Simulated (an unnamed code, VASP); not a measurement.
# Two plane-wave programs on Na2H3

File INCAR:

```
ALGO     = Normal         # electronic algorithm
EDIFF    = 1E-7           # SCF threshold, eV
EDIFFG   = -0.01          # ionic threshold
ENCUT    = 600            # plane-wave cutoff, eV
GGA      = PE             # functional
IBRION   = 2              # ionic algorithm
ISIF     = 3              # what is computed and relaxed
ISMEAR   = 0              # smearing method
LASPH    = T              # aspherical terms in the spheres
LCHARG   = F              # write CHGCAR
LREAL    = F              # projectors in reciprocal space
LWAVE    = F              # write WAVECAR
NELM     = 100            # most SCF steps
NSW      = 100            # ionic steps
PREC     = Accurate       # precision mode
SIGMA    = 0.1            # smearing width, eV
```

Contents of KPOINTS:

```
k-points
0
Gamma
  10 10 6
```

File POSCAR:

```
Na2H3
1.0
    4.2325263200      0.0000000000      0.0000000000
    0.0000000000      4.2325263200      0.0000000000
    0.0000000000      0.0000000000      8.4650526500
Na H
2 3
Direct
    0.0000000000      0.0000000000      0.7500000000
    0.0000000000      0.0000000000      0.2500000000
    0.5000000000      0.0000000000      0.7500000000
    0.0000000000      0.5000000000      0.2500000000
    0.0000000000      0.0000000000      0.0000000000
```

Input for the unnamed code:

```yaml
crystal:
  lattice:
    - [4.23252632, 0.0, 0.0]
    - [0.0, 4.23252632, 0.0]
    - [0.0, 0.0, 8.46505265]
  atoms:
    - { symbol: Na, position: [0.0, 0.0, 0.75] }
    - { symbol: Na, position: [0.0, 0.0, 0.25] }
    - { symbol: H, position: [0.5, 0.0, 0.75] }
    - { symbol: H, position: [0.0, 0.5, 0.25] }
    - { symbol: H, position: [0.0, 0.0, 0.0] }
basis:
  ecutwfc: 420
kpoints:
  mp_grid: { grid: [10, 10, 6] }
hamiltonian:
  xc: pbe
scf:
  occupations: { method: gaussian, width: 0.1 }
output:
  forces: true
  stress: true
  eigenvalues: true
  write_density: true
  write_potential: true
  elf: true
  volumetric_format: npy
relax:
  adjacent_minimum: "off"
  f_tol: 0.01
  max_steps: 80
  cell: { stress_tol: 0.05 }
```

Change from the starting cell: ordered vacancies on the anion sites of rhenium trioxide (P-4m2, No. 115).

Alike in both runs: task relaxation of cell and atoms; functional PBE; k mesh 10 × 10 × 6; occupations gaussian, width 0.1 eV; no spin polarisation.

```csv
,VASP,unnamed code
version,VASP 6.6.1,unnamed code
potentials or method,"VASP PAW PBE potentials, release 64 (Na_pv, H), cutoff 600 eV","scalar-relativistic, plane waves, PAW"
valence electrons in the cell,17,21
```

```csv
,VASP,unnamed code,unnamed code less VASP
"gap on the k mesh at the Fermi level, each at its own relaxed structure (eV)",none,none,-
relaxed volume (Å³/atom),17.74,17.79,+0.054
relaxed cell length with the largest relative difference (Å),3.537,3.543,+0.0067
```

A gap of «none» marks a metal or a gap that the smearing closes. VASP's potentials hold 17 valence electrons a cell and the unnamed code's 21, so a difference there can come from the potentials and not from the codes.

Noted on VASP's run: the volume moved by over 15 %.

Time and hardware:

|  | unnamed code | VASP |
| --- | --- | --- |
| wall time | 5.1 min | not given |
| run on | 1 thread | 1 core |
| processor | Arm Neoverse V2 | Intel Xeon 6975P-C (Granite Rapids) |
| launch command | `dft run input.yaml --threads 1 --pin off --max-ram 2048MiB --backend cpu --events-out ev --progress --plain --runs-dir out` | `mpirun -np 1 vasp_std > vasp.out` |

Each time is that of a single run on a host shared with other jobs, which can slow it. The unnamed code's time covers its whole relaxation, of 16 steps. The unnamed code was a development build.
